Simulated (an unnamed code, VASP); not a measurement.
**Pt in VASP and in the unnamed code**

INCAR

```
ALGO = Normal ; EDIFF = 1E-7
EDIFFG = -0.02 ; ENCUT = 500
GGA = PS ; GGA_COMPAT = F
IBRION = 2 ; ISIF = 3
ISMEAR = -1 ; IVDW = 12
LASPH = T ; LCHARG = F
LREAL = F ; LWAVE = F
NELM = 120 ; NELMIN = 4
NSW = 50 ; PREC = Accurate
SIGMA = 0.1
```

The input KPOINTS:

```
k-points
0
Gamma
  13 13 13
```

POSCAR

```
Pt
1.0
   -1.5842200000      1.5842200000      1.5842200000
    1.5842200000     -1.5842200000      1.5842200000
    1.5842200000      1.5842200000     -1.5842200000
Pt
1
Direct
    0.0000000000      0.0000000000      0.0000000000
```

Input for the unnamed code:

```yaml
crystal:
  lattice:
    - [-1.58422, 1.58422, 1.58422]
    - [1.58422, -1.58422, 1.58422]
    - [1.58422, 1.58422, -1.58422]
  atoms:
    - { symbol: Pt, position: [0.0, 0.0, 0.0] }
basis:
  ecutwfc: 517.016338673772
kpoints:
  mp_grid:
    grid: [13, 13, 13]
hamiltonian:
  xc: pbesol
  dispersion: d3bj
scf:
  occupations:
    method: fermi_dirac
relax:
  f_tol: 0.02
  max_steps: 30
  cell: {}
```

Alike in both runs: task relaxation of cell and atoms; functional PBEsol; dispersion D3(BJ); k mesh 13 × 13 × 13; no spin polarisation.

|  | VASP | unnamed code |
| --- | --- | --- |
| version | VASP 6.6.1 | unnamed code |
| potentials or method | VASP PAW PBE potentials, release 64 (Pt), cutoff 500 eV | plane waves, PAW |
| occupations | fermi-dirac, width 0.1 eV | fermi-dirac |
| valence electrons in the cell | 10 | 18 |

```csv
,VASP,unnamed code,unnamed code less VASP
relaxed volume (Å³/atom),14.78,14.80,+0.018
relaxed length of the cell vector where the two differ most in proportion (Å),2.678,2.679,+0.0011
```

VASP's potentials were made for PBE, not for PBEsol. VASP's potentials hold 10 valence electrons a cell and the unnamed code's 18, so a difference there can come from the potentials and not from the codes.

Spin-orbit coupling is off throughout.

Time and hardware:

|  | VASP | unnamed code |
| --- | --- | --- |
| wall time | not given | 5.7 s |
| run on | 1 core | 1 thread |
| processor | AMD EPYC 7R13 | Arm Neoverse V2 |
| launch command | `mpirun -np 1 vasp_std > vasp.out` | not recorded |

Each run was timed once on a host shared with other jobs, which can slow it. The unnamed code's time covers its whole relaxation, of 6 steps. The unnamed code was a development build.
